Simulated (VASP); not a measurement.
Write the native input for VASP 6.6.1 that does the following.

| Quantity | Value |
| --- | --- |
| Task | single point |
| Functional | r2SCAN |
| Potentials or basis | VASP PAW PBE potentials, release 64 (B, Au, Sr_sv) |
| Cutoff | 550 eV |
| k mesh | 8 × 8 × 8 |
| Occupations | fermi-dirac, width 0.1 eV |
| Spin | no spin polarisation |
| Dipole correction | no |
| Further INCAR settings | ALGO = Normal; EDIFF = 1e-06; NBANDS = 31 |

The system is SrBAu3.

```
B Au Sr
1.0
     4.48754    0.00000    0.00000
     0.00000    4.48754    0.00000
     0.00000    0.00000    4.48754
B Au Sr
1 3 1
Direct
  0.50000 0.50000 0.50000
  0.00000 0.50000 0.50000
  0.50000 0.00000 0.50000
  0.50000 0.50000 0.00000
  0.00000 0.00000 0.00000
```

The input as run:

POSCAR

```
SrBAu3
1.0
    4.4875450000      0.0000000000      0.0000000000
    0.0000000000      4.4875450000      0.0000000000
    0.0000000000      0.0000000000      4.4875450000
B Au Sr
1 3 1
Direct
    0.5000000000      0.5000000000      0.5000000000
    0.0000000000      0.5000000000      0.5000000000
    0.5000000000      0.0000000000      0.5000000000
    0.5000000000      0.5000000000      0.0000000000
    0.0000000000      0.0000000000      0.0000000000
```

INCAR.step1

```
PREC = Accurate
ENCUT = 550
ISMEAR = -1
SIGMA = 0.1
LREAL = F
LASPH = T
NELM = 120
NBANDS = 31
GGA = PE
ALGO = Normal
EDIFF = 1E-5
LWAVE = T
LCHARG = F
GGA_COMPAT = F
```

INCAR.step2

```
PREC = Accurate
ENCUT = 550
EDIFF = 1E-6
ISMEAR = -1
SIGMA = 0.1
LREAL = F
LASPH = T
NELM = 120
ALGO = Normal
ISIF = 2
LWAVE = F
LCHARG = F
METAGGA = R2SCAN
LMIXTAU = T
NBANDS = 31
ISTART = 1
GGA_COMPAT = F
```

KPOINTS

```
Automatic mesh
0
Gamma
  8 8 8
```

Potentials or basis: VASP PAW PBE potentials, release 64 (B, Au, Sr_sv).

Launch:

```sh
$ cat potpaw_PBE.64/B/POTCAR potpaw_PBE.64/Au/POTCAR potpaw_PBE.64/Sr_sv/POTCAR > POTCAR
$ cp INCAR.step1 INCAR
$ mpirun -np 1 vasp_std > vasp.out
$ cp INCAR.step2 INCAR
$ mpirun -np 1 vasp_std > vasp.out
```

It gave:

```yaml
Pressure: 6.0 GPa
Band_gap_on_the_k_mesh: zero (bands 23 and 24 overlap by 1.15 eV)
```

Caveat: the cell stands under pressure; the PAW data sets were made with another functional, which shifts forces and pressure a little; spin-orbit coupling is left out, which moves the levels of the heavy elements.

Wall time 8 min on 1 thread of Intel Xeon 8481C, with other jobs on the host, peak memory 0.28 GiB.
